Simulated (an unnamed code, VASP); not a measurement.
# Al2Zn in VASP and in the unnamed code

Contents of INCAR:

```
ALGO = Fast
EDIFF = 1E-6
ENCUT = 520
GGA = CA
ISIF = 2
ISMEAR = 0
LASPH = True
LCHARG = True
LELF = True
LREAL = False
LVHAR = True
LWAVE = False
NBANDS = 16
NELM = 60
PREC = Accurate
SIGMA = 0.15
```

KPOINTS

```
k-points
0
Gamma
  18 18 8
```

Contents of POSCAR:

```
Al2Zn
1.0
    2.6135553552      0.0000000000      0.0000000000
   -1.3067776776      2.2634053318      0.0000000000
    0.0000000000      0.0000000000      6.4406683737
Al Zn
2 1
Direct
    0.3333333333      0.6666666667      0.3282219152
    0.6666666667      0.3333333333      0.6717780848
    0.0000000000      0.0000000000      0.0000000000
```

Input for the unnamed code:

```yaml
crystal:
  lattice:
    - [2.6135553552, 0.0, 0.0]
    - [-1.3067776776, 2.2634053318, 0.0]
    - [0.0, 0.0, 6.4406683737]
  atoms:
    - { symbol: Al, position: [0.3333333333, 0.6666666667, 0.3282219152] }
    - { symbol: Al, position: [0.6666666667, 0.3333333333, 0.6717780848] }
    - { symbol: Zn, position: [0.0, 0.0, 0.0] }
basis:
  ecutwfc: 520.0
kpoints:
  mp_grid: { grid: [18, 18, 8] }
hamiltonian:
  xc: lda
  pseudopotentials: { kind: paw }
scf:
  occupations: { method: gaussian, width: 0.15 }
output:
  forces: true
  stress: true
  eigenvalues: true
```

Alike in both runs: task single point; functional LDA; k mesh 18 × 18 × 8; occupations gaussian, width 0.15 eV; no spin polarisation.

|  | VASP | unnamed code |
| --- | --- | --- |
| version | VASP 6.6.1 | unnamed code |
| potentials or method | VASP PAW LDA potentials, release 64 (Al, Zn) | scalar-relativistic, plane waves, PAW |
| plane-wave cutoff (eV) | 520 | 520 |
| valence electrons in the cell | 18 | 18 |

```csv
,VASP,unnamed code,unnamed code less VASP
gap on the k mesh at the Fermi level (eV),none,none,-
pressure (GPa),23.5,23.2,-0.31
"traceless stress, the component that is largest in VASP (GPa)",-1.60,-1.60,+0.004
rms of the force components (eV/Å),0.053,0.047,-0.0059
```

LDA's correlation is that of Perdew and Zunger in VASP and of Perdew and Wang (1992) in the unnamed code. Atom by atom the forces differ by 0.006 eV/Å (rms over components). A gap of «none» marks a metal or a gap that the smearing closes.

Cost of the runs:

|  | VASP | unnamed code |
| --- | --- | --- |
| wall time | not given | 21 s |
| run on | 1 core | 1 thread |
| processor | AMD EPYC 9R45 (Zen 5) | Arm Neoverse N1 |
| launch command | `mpirun -np 1 vasp_std > vasp.out` | `dft run input.yaml --threads 1 --pin off --max-ram 2048MiB --backend cpu --events-out ev --progress --plain --runs-dir out` |

Each time is that of a single run on a host shared with other jobs, which can slow it. A run may also have computed things that aren't shown. The unnamed code was a development build. These times show the scale of the cost.
